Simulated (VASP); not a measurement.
Here is a VASP 6.6.1 calculation.

The input POSCAR:

```
Si
1.0
    2.7163950000      2.7163950000      0.0000000000
   -2.7163950000      2.7163950000      0.0000000000
    0.0000000000      0.0000000000      5.4290760000
Si
4
Direct
    0.0000000000      0.0000000000      0.0000000000
    0.5000000000      0.0000000000      0.2500000000
    0.0000000000      0.5000000000      0.7500000000
    0.5000000000      0.5000000000      0.5000000000
```

The input INCAR.step1:

```
SYSTEM = Si
ALGO = Normal
EDIFF = 1E-5
ENCUT = 400
GGA = PE
GGA_COMPAT = .FALSE.
ISIF = 2
ISMEAR = -1
LASPH = .TRUE.
LCHARG = .FALSE.
LREAL = .FALSE.
LWAVE = .TRUE.
NBANDS = 16
NELM = 120
PREC = Accurate
SIGMA = 0.05
```

File INCAR.step2:

```
SYSTEM = Si
ALGO = Normal
EDIFF = 1E-6
ENCUT = 400
GGA = PE
GGA_COMPAT = .FALSE.
HFSCREEN = 0.2079
ISIF = 2
ISMEAR = -1
ISTART = 1
LASPH = .TRUE.
LCHARG = .FALSE.
LHFCALC = .TRUE.
LREAL = .FALSE.
LWAVE = .FALSE.
NBANDS = 16
NELM = 120
PREC = Accurate
PRECFOCK = Normal
SIGMA = 0.05
```

The input KPOINTS:

```
k-points
0
G
  4 4 2
  0 0 0
```

Potentials or basis: VASP PAW PBE potentials, release 64 (Si).

Run with:

```console
$ cat potpaw_PBE.64/Si/POTCAR > POTCAR
$ cp INCAR.step1 INCAR
$ mpirun -np 1 vasp_std > vasp.out
$ cp INCAR.step2 INCAR
$ mpirun -np 1 vasp_std > vasp.out
```

Question: Estimate the band gap on the k mesh.

Answer: 1.28 eV.

Question: Predict the pressure.

Answer: 0.3 GPa.

Stress tensor (GPa, compression positive):
```
 0.86  0.00  0.00
 0.00  0.86  0.00
 0.00  0.00 -0.68
```

Caveat: the k points lie up to 0.58 Å⁻¹ apart; the PAW data sets were made with another functional, which shifts forces and pressure a little. A k mesh can miss the band edges.

The HSE06 single point behind this (4 atoms in its input) took 6.4 min (wall time) on one MPI rank of Intel Xeon 8481C. The host was shared with other jobs, which can slow a run.
